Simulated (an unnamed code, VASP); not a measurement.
**Si2Mo in VASP and in the unnamed code**

File INCAR:

```
SYSTEM = Si2Mo
  PREC = Accurate
  ENCUT = 400
  EDIFF = 1E-6
  ISMEAR = 1
  SIGMA = 0.1
  LREAL = .FALSE.
  LASPH = .TRUE.
  NELM = 120
  ALGO = Normal
  ISIF = 2
  LWAVE = .FALSE.
  LCHARG = .TRUE.
  LDIPOL = .TRUE.
  IDIPOL = 3
  DIPOL = 0.5 0.5 0.371
  GGA = PE
  IVDW = 12
  LELF = .TRUE.
  LVHAR = .TRUE.
  LVACPOTAV = .TRUE.
  NBANDS = 31
  GGA_COMPAT = .FALSE.
  NELMDL = -8
```

File KPOINTS:

```
regular mesh
0
G
  10 10 1
  0 0 0
```

The input POSCAR:

```
Si2Mo
1.0
    3.1805471853      0.0000000000      0.0000000000
    0.0000000000      3.1805471853      0.0000000000
    0.0000000000      0.0000000000     24.7526770487
Si Mo
4 2
Direct
    0.0000000000      0.0000000000      0.2423980238
    0.0000000000      1.0000000000      0.3442224413
    0.5000000000      0.5000000000      0.3964937622
    0.5000000000      0.5000000000      0.5052607665
    0.5000000000      0.5000000000      0.2909868215
    0.0000000000      0.0000000000      0.4480016280
```

Input for the unnamed code:

```yaml
crystal:
  lattice:
    - [3.1805471853, 0.0, 0.0]
    - [0.0, 3.1805471853, 0.0]
    - [0.0, 0.0, 24.7526770487]
  atoms:
    - { symbol: Si, position: [0.0, 0.0, 0.2423980238] }
    - { symbol: Mo, position: [0.5, 0.5, 0.2909868215] }
    - { symbol: Si, position: [0.0, 1.0, 0.3442224413] }
    - { symbol: Si, position: [0.5, 0.5, 0.3964937622] }
    - { symbol: Mo, position: [0.0, 0.0, 0.448001628] }
    - { symbol: Si, position: [0.5, 0.5, 0.5052607665] }
basis:
  ecutwfc: 420
kpoints:
  mp_grid: { grid: [10, 10, 1] }
hamiltonian:
  xc: pbe
  dispersion: d3bj
  pseudopotentials: { kind: paw, paw: { folder: soft_1 } }
scf:
  occupations: { method: methfessel_paxton, width: 0.1 }
  n_extra_bands: 10
  max_iter: 160
output:
  forces: true
  eigenvalues: true
  write_density: true
  write_potential: true
  elf: true
  volumetric_format: npy
efield:
  axis: 3
  dipole_correction: true
```

Alike in both runs: task single point; functional PBE; dispersion D3(BJ); k mesh 10 × 10 × 1; occupations methfessel-paxton of order 1, width 0.1 eV; no spin polarisation.

|  | VASP | unnamed code |
| --- | --- | --- |
| version | VASP 6.6.1 | unnamed code |
| potentials or method | VASP PAW PBE potentials, release 64 (Si, Mo_sv), cutoff 400 eV | scalar-relativistic, plane waves, PAW |
| valence electrons in the cell | 44 | 44 |

The unnamed code gave:

| Item | Value |
| --- | --- |
| gap on the k mesh at the Fermi level (eV) | none |
| rms of the force components (eV/Å) | 0.281 |

**Question.** Estimate VASP's values.

**Answer.** gap on the k mesh at the Fermi level (eV): none; rms of the force components (eV/Å): 0.279.

A gap of «none» marks a metal or a gap that the smearing closes. The unnamed code's warnings: xc potential rough in thin density.

Run times:

|  | VASP | unnamed code |
| --- | --- | --- |
| wall time | not given | 5 s |
| run on | 1 core | 4 threads |
| processor | Intel Xeon Platinum 8559C (Emerald Rapids) | Intel Xeon 6975P-C (Granite Rapids) |
| launch command | `mpirun -np 1 vasp_std > vasp.out` | `dft run input.yaml --threads 4 --pin off --max-ram 10240MiB --backend cpu --events-out ev --progress --plain --runs-dir out` |

Each time is that of a single run on a shared host, so it is rough. A run may also have computed things that aren't shown. The unnamed code was a development build. These times show the scale of the cost.
